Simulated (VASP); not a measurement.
# BP in VASP: notebook, part 2 of 2

VASP 6.6.1. Earlier steps stand in the parts before.

## (5) Single point, PBE

File INCAR:

```
SYSTEM = BP
PREC = Accurate ; ENCUT = 420
EDIFF = 1E-6 ; ISMEAR = 0
SIGMA = 0.02 ; LREAL = .False.
LASPH = .True. ; NELM = 120
ALGO = Normal ; ISIF = 2
LWAVE = .False. ; LCHARG = .False.
LDIPOL = .True. ; IDIPOL = 3
DIPOL = 0.5 0.5 0.500 ; GGA = PE
NBANDS = 11 ; GGA_COMPAT = .False.
NELMDL = -8
```

File KPOINTS:

```
Automatic mesh
0
Gamma
  12 12 1
  0 0 0
```

File POSCAR:

```
BP
1.0
    3.1590000000      0.0000000000      0.0000000000
   -1.5795000000      2.7357742506      0.0000000000
    0.0000000000      0.0000000000     28.0000000000
B P
1 1
Direct
    0.3333333333      0.6666666667      0.5127500000
    0.6666666667      0.3333333333      0.4872500000
```

Potentials or basis: VASP PAW PBE potentials, release 64 (B, P).

Launch:

```console
$ cat potpaw_PBE.64/B/POTCAR potpaw_PBE.64/P/POTCAR > POTCAR
$ mpirun -np 1 vasp_std > vasp.out
```

OUTCAR:

```text
SYSTEM = BP
   PREC = Accurate
   ENCUT = 420
   EDIFF = 1E-6
   ISMEAR = 0
   LREAL = .False.
   LASPH = .True.
   NELM = 120
   ISIF = 2
   GGA = PE
   NELMDL = -8

 ion  position               nearest neighbor table
   1  0.333  0.667  0.513-   2 1.96   2 1.96   2 1.96
   2  0.667  0.333  0.487-   1 1.96   1 1.96   1 1.96

  LATTYP: Found a hexagonal cell.
 ALAT       =     3.1590000000
 C/A-ratio  =     8.8635644191

  Lattice vectors:

 A1 = (   3.1590000000,   0.0000000000,   0.0000000000)
 A2 = (  -1.5795000000,   2.7357742506,   0.0000000000)
 A3 = (   0.0000000000,   0.0000000000,  28.0000000000)

Analysis of symmetry for initial positions (statically):
=====================================================================
 Subroutine PRICEL returns:
 Original cell was already a primitive cell.

 Routine SETGRP: Setting up the symmetry group for a
 hexagonal supercell.

 Subroutine GETGRP returns: Found  6 space group operations
 (whereof  6 operations were pure point group operations)
 out of a pool of 24 trial point group operations.

The static configuration has the point symmetry C_3v.

Analysis of symmetry for dynamics (positions and initial velocities):
=====================================================================
 Subroutine PRICEL returns:
 Original cell was already a primitive cell.

 Routine SETGRP: Setting up the symmetry group for a
 hexagonal supercell.

 Subroutine GETGRP returns: Found  6 space group operations
 (whereof  6 operations were pure point group operations)
 out of a pool of 24 trial point group operations.

The dynamic configuration has the point symmetry C_3v.

 Subroutine INISYM returns: Found  6 space group operations
 (whereof  6 operations are pure point group operations),
 and found     1 'primitive' translations

----------------------------------------------------------------------------------------

                                     Primitive cell

  volume of cell :     241.9847

  direct lattice vectors                    reciprocal lattice vectors
     3.159000000  0.000000000  0.000000000     0.316555872  0.182763618  0.000000000
    -1.579500000  2.735774251  0.000000000     0.000000000  0.365527236  0.000000000
     0.000000000  0.000000000 28.000000000     0.000000000  0.000000000  0.035714286

  length of vectors
     3.159000000  3.159000000 28.000000000     0.365527236  0.365527236  0.035714286

  position of ions in fractional coordinates (direct lattice)
     0.333333333  0.666666667  0.512750000
     0.666666667  0.333333333  0.487250000

  ion indices of the primitive-cell ions
   primitive index   ion index
                 1           1
                 2           2

----------------------------------------------------------------------------------------

 KPOINTS: Automatic mesh

Automatic generation of k-mesh.
 Grid dimensions read from file:
 generate k-points for:   12   12    1

 Generating k-lattice:

[... 38 lines left out ...]
   number of dos      NEDOS =    301   number of ions     NIONS =      2
   total plane-waves  NPLWV = 110592
   dimension x,y,z NGX =    24 NGY =   24 NGZ =  192
   dimension x,y,z NGXF=    48 NGYF=   48 NGZF=  384
   ions per type =               1   1
   NGX,Y,Z   is equivalent  to a cutoff of  12.63, 12.63, 11.40 a.u.
   NGXF,Y,Z  is equivalent  to a cutoff of  25.26, 25.26, 22.80 a.u.
 SYSTEM =  BP
   PREC   = accura    normal or accurate (medium, high low for compatibility)
   ISTART =      0    job   : 0-new  1-cont  2-samecut
   ICHARG =      2    charge: 1-file 2-atom 10-const
   ISPIN  =      1    spin polarized calculation?
   LNONCOLLINEAR =      F non collinear calculations
   LSORBIT =      F    spin-orbit coupling
   LASPH  =      T    aspherical Exc in radial PAW
   ENCUT  =  420.0 eV  30.87 Ry    5.56 a.u.   5.28  5.28 46.79*2*pi/ulx,y,z
   NELM   =    120;   NELMIN=  2; NELMDL= -8     # of ELM steps
   EDIFF  = 0.1E-05   stopping-criterion for ELM
   LREAL  =      F    real-space projection
   EDIFFG = 0.1E-04   stopping-criterion for IOM
   NSW    =      0    number of steps for IOM
   IBRION =     -1    ionic relax: 0-MD 1-quasi-New 2-CG
   NFREE  =      0    steps in history (QN), initial steepest desc. (CG)
   ISIF   =      2    stress and relaxation
   ISYM   =      2    0-nonsym 1-usesym 2-fastsym
   POTIM  = 0.5000    time-step for ionic-motion
   TEBEG  =    0.0;   TEEND  =   0.0 temperature during run
   PSTRESS=    0.0 pullay stress
   NELECT =       8.0000    total number of electrons
   NUPDOWN=      -1.0000    fix difference up-down
   EMIN   =  10.00;   EMAX   =-10.00  energy-range for DOS
   EFERMI =   0.00;   METHOD = LEGACY
   ISMEAR =     0;   SIGMA  =   0.02  broadening in eV -4-tet -1-fermi 0-gaus
   EFERMI_NEDOS =   21; number of points for ismear=-14 and -15
   IALGO  =     38    algorithm
   IMIX   =      4    mixing-type and parameters
     AMIX     =   0.40;   BMIX     =  1.00
     AMIX_MAG =   1.60;   BMIX_MAG =  1.00
  volume/ion in A,a.u.               =     120.99       816.50
  Fermi-wavevector in a.u.,A,eV,Ry     =   0.525423  0.992905  3.756147  0.276069
  Thomas-Fermi vector in A             =   1.545640
   LORBIT       =      0    0 simple, 1 ext, 2 COOP (PROOUT), +10 PAW based schemes
   GGA     = PE    functional components
   LHFCALC =     F    Hartree Fock is set to
   AEXX    =    0.0000 exact exchange contribution
   IVDW    =     0    specifies the selected vdW correction
   LEPSILON=     F    determine dielectric tensor
   LRPA    =     F    only Hartree local field effects (RPA)
 non-spin polarized calculation
 Gauss-broadening in eV      SIGMA  =   0.02
  energy-cutoff  :      420.00
  volume of cell :      241.98
 maximum number of plane-waves:      4760
 NGX is ok and might be reduce to    24
   NGX = 11   NGY = 11   NGZ = 93

 dipolmoment           0.000000      0.000000      0.019099 electrons x Angstroem

 number of electron       8.0000000 magnetization

 dipolmoment           0.000000      0.000000     -0.014428 electrons x Angstroem

 Free energy of the ion-electron system (eV)
  ---------------------------------------------------
  ext. energy  EPLUGINS =         0.00000000
  ---------------------------------------------------
  free energy    TOTEN  =       -11.20907978 eV

  energy without entropy =      -11.20907978  energy(sigma->0) =      -11.20907978

 E-fermi :  -3.3750     XC(G=0):  -1.6367

 val. band max:       -3.4981786074   @ k =   0.0000   0.0000   0.0000
 cond. band min:      -2.8903795391   @ k =   0.3333   0.3333   0.0000
 fundamental gap:      0.6077990684
 Fermi energy:        -3.3749813976

 k-point     1 :       0.0000    0.0000    0.0000
  band No.  band energies     occupation
      1     -16.7523      2.00000
      2      -8.0220      2.00000
      3      -3.4982      2.00000
      4      -3.4982      2.00000
      5      -1.8647      0.00000
      6       0.8450      0.00000
      7       1.0993      0.00000
      8       1.4442      0.00000
      9       1.5915      0.00000
     10       1.8181      0.00000
     11       1.8181      0.00000
[... 239 lines left out ...]
 k-point    19 :       0.3333    0.3333    0.0000
  band No.  band energies     occupation
      1     -12.9142      2.00000
      2     -10.7780      2.00000
      3      -8.7721      2.00000
      4      -4.2697      2.00000
      5      -2.8904      0.00000
      6       1.0869      0.00000
      7       4.9176      0.00000
      8       5.3757      0.00000
      9       6.0493      0.00000
     10       6.7855      0.00000
     11       7.1732      0.00000

------------------------ aborting loop because EDIFF is reached ----------------------------------------

 vacuum level on the upper side and lower side of the slab       (xc-potential included)        -0.156         0.140

  FORCE on cell =-STRESS in cart. coord.  units (eV):
  Direction    XX          YY          ZZ          XY          YZ          ZX
  --------------------------------------------------------------------------------------
  -------------------------------------------------------------------------------------
  Total       -0.0401905     -0.0401905     -2.5033393     -0.0000000     -0.0000000      0.0000000
  in kB       -0.2661009     -0.2661009    -16.5745742     -0.0000000     -0.0000000      0.0000000
  external PRESSURE =      -5.7022587 kB  Pullay stress =       0.0000000 kB

 VOLUME and BASIS-vectors are now :
 -----------------------------------------------------------------------------
  energy-cutoff  :      420.00
  volume of cell :      241.98
      direct lattice vectors                 reciprocal lattice vectors
     3.159000000  0.000000000  0.000000000     0.316555872  0.182763618  0.000000000
    -1.579500000  2.735774251  0.000000000     0.000000000  0.365527236  0.000000000
     0.000000000  0.000000000 28.000000000     0.000000000  0.000000000  0.035714286

 POSITION                                       TOTAL-FORCE (eV/Angst)
 -----------------------------------------------------------------------------------
     -0.00000      1.82385     14.35700         0.000000      0.000000     -3.500638
      1.57950      0.91192     13.64300        -0.000000     -0.000000      3.500638
 -----------------------------------------------------------------------------------
    total drift:                                0.000000      0.000000      0.000203

  FREE ENERGIE OF THE ION-ELECTRON SYSTEM (eV)
  ---------------------------------------------------
  free  energy   TOTEN  =       -11.2090797759 eV

  energy  without entropy=      -11.2090797759  energy(sigma->0) =      -11.20907978

 vacuum level on the upper side and lower side of the slab         0.977         1.280
```

OSZICAR:

```text
N       E                     dE             d eps       ncg     rms          rms(c)
DAV:   1     0.503072333450E+02    0.50307E+02   -0.22401E+03   418   0.405E+02
DAV:   2    -0.671373745545E+01   -0.57021E+02   -0.48858E+02   669   0.765E+01
DAV:   3    -0.118705753695E+02   -0.51568E+01   -0.51485E+01   597   0.341E+01
[... 17 lines left out ...]
DAV:  21    -0.112090532587E+02   -0.30745E-04   -0.28325E-06   554   0.464E-03    0.138E-03
DAV:  22    -0.112090717159E+02   -0.18457E-04   -0.86548E-07   562   0.266E-03    0.424E-04
DAV:  23    -0.112090748053E+02   -0.30894E-05   -0.33585E-08   612   0.693E-04    0.448E-04
DAV:  24    -0.112090792664E+02   -0.44612E-05   -0.47027E-08   517   0.646E-04    0.355E-04
DAV:  25    -0.112090797759E+02   -0.50944E-06   -0.18927E-09   588   0.179E-04
   1 F= -.11209080E+02 E0= -.11209080E+02  d E =-.520336E-20
```

stdout:

```text
POSCAR found type information on POSCAR B P
 POSCAR found :  2 types and       2 ions
 scaLAPACK will be used
 LDA part: xc-table for (Slater+PW92), standard interpolation
 POSCAR, INCAR and KPOINTS ok, starting setup
 FFT: planning ... GRIDC
 FFT: planning ... GRID_SOFT
 FFT: planning ... GRID
 WAVECAR not read
 entering main loop
```

It took 32 s on 1 thread of Intel Xeon 6975P-C (Granite Rapids), shared host; peak memory 0.32 GiB.

Results:

```
Free energy            : -11.2091 eV
Largest force          : 3.501 eV/Å
Band gap on the k mesh : 0.61 eV (least direct gap 1.38 eV)
```

Forces on the atoms (eV/Å):
```
B    0.000  0.000 -3.501
P    0.000  0.000  3.501
```

Caveat: semilocal functionals underestimate gaps, and a narrow one can read as zero.

## (6) Single point, PBE

File INCAR:

```
PREC = Accurate ; ENCUT = 420
EDIFF = 1E-6 ; ISMEAR = 0
SIGMA = 0.02 ; LREAL = F
LASPH = T ; NELM = 120
ALGO = Normal ; ISIF = 2
LWAVE = F ; LCHARG = F
LDIPOL = T ; IDIPOL = 3
DIPOL = 0.5 0.5 0.500 ; GGA = PE
NBANDS = 11 ; GGA_COMPAT = F
NELMDL = -8
```

File KPOINTS:

```
Automatic mesh
0
Gamma
  12 12 1
```

File POSCAR:

```
BP
1.0
    3.1590000000      0.0000000000      0.0000000000
   -1.5795000000      2.7357742506      0.0000000000
    0.0000000000      0.0000000000     28.0000000000
B P
1 1
Direct
    0.3333333333      0.6666666667      0.5178571429
    0.6666666667      0.3333333333      0.4821428571
```

Potentials or basis: VASP PAW PBE potentials, release 64 (B, P).

Launch:

```console
$ cat potpaw_PBE.64/B/POTCAR potpaw_PBE.64/P/POTCAR > POTCAR
$ mpirun -np 1 vasp_std > vasp.out
```

OUTCAR:

```text
PREC = Accurate
   ENCUT = 420
   EDIFF = 1E-6
   ISMEAR = 0
   LREAL = F
   LASPH = T
   NELM = 120
   ISIF = 2
   GGA = PE
   NELMDL = -8

 ion  position               nearest neighbor table
   1  0.333  0.667  0.518-   2 2.08   2 2.08   2 2.08
   2  0.667  0.333  0.482-   1 2.08   1 2.08   1 2.08

  LATTYP: Found a hexagonal cell.
 ALAT       =     3.1590000000
 C/A-ratio  =     8.8635644191

  Lattice vectors:

 A1 = (   3.1590000000,   0.0000000000,   0.0000000000)
 A2 = (  -1.5795000000,   2.7357742506,   0.0000000000)
[... 453 lines left out ...]
  Direction    XX          YY          ZZ          XY          YZ          ZX
  --------------------------------------------------------------------------------------
  -------------------------------------------------------------------------------------
  Total       -0.9326639     -0.9326639     -5.0653000      0.0000000      0.0000000      0.0000000
  in kB       -6.1751546     -6.1751546    -33.5372800      0.0000000      0.0000000      0.0000000
  external PRESSURE =     -15.2958630 kB  Pullay stress =       0.0000000 kB

 VOLUME and BASIS-vectors are now :
 -----------------------------------------------------------------------------
  energy-cutoff  :      420.00
  volume of cell :      241.98
      direct lattice vectors                 reciprocal lattice vectors
     3.159000000  0.000000000  0.000000000     0.316555872  0.182763618  0.000000000
    -1.579500000  2.735774251  0.000000000     0.000000000  0.365527236  0.000000000
     0.000000000  0.000000000 28.000000000     0.000000000  0.000000000  0.035714286

 POSITION                                       TOTAL-FORCE (eV/Angst)
 -----------------------------------------------------------------------------------
     -0.00000      1.82385     14.50000        -0.000000      0.000000     -5.061657
      1.57950      0.91192     13.50000         0.000000     -0.000000      5.061657
 -----------------------------------------------------------------------------------
    total drift:                                0.000000      0.000000      0.000230

  FREE ENERGIE OF THE ION-ELECTRON SYSTEM (eV)
  ---------------------------------------------------
  free  energy   TOTEN  =        -9.9250530638 eV

  energy  without entropy=       -9.9237997040  energy(sigma->0) =       -9.92442638

 vacuum level on the upper side and lower side of the slab         0.978         1.258
```

Run time: 36 s. Hardware: 1 thread of Intel Xeon 6975P-C (Granite Rapids), shared host; peak memory 0.32 GiB.

Results:

```
Free energy            : -9.9251 eV
Largest force          : 5.062 eV/Å
Band gap on the k mesh : zero (bands 4 and 5 overlap by 0.92 eV)
```

Forces on the atoms (eV/Å):
```
B    0.000  0.000 -5.062
P    0.000  0.000  5.062
```

## (7) Overview

```tsv
cell	gap on the mesh (eV)	largest force (eV/Å)
as given, atomic positions A	none	4.65
as given, atomic positions B	0.90	0.34
as given, atomic positions C	1.18	1.41
as given, atomic positions D	0.61	3.50
as given, atomic positions E	none	5.06
```

Alike in all rows: task single point; level PBE; potentials or basis VASP PAW PBE potentials, release 64 (B, P); no spin polarisation; k mesh 12 × 12 × 1; cutoff (eV) 420; smearing gaussian 0.02 eV.

Caveats: semilocal functionals underestimate gaps, and a narrow one can read as zero (at least some runs).

Total energies depend on the potentials used, so only differences within one code and one set of settings carry meaning.

The gap in the log of VASP goes by the Fermi energy; the results here count the filled bands.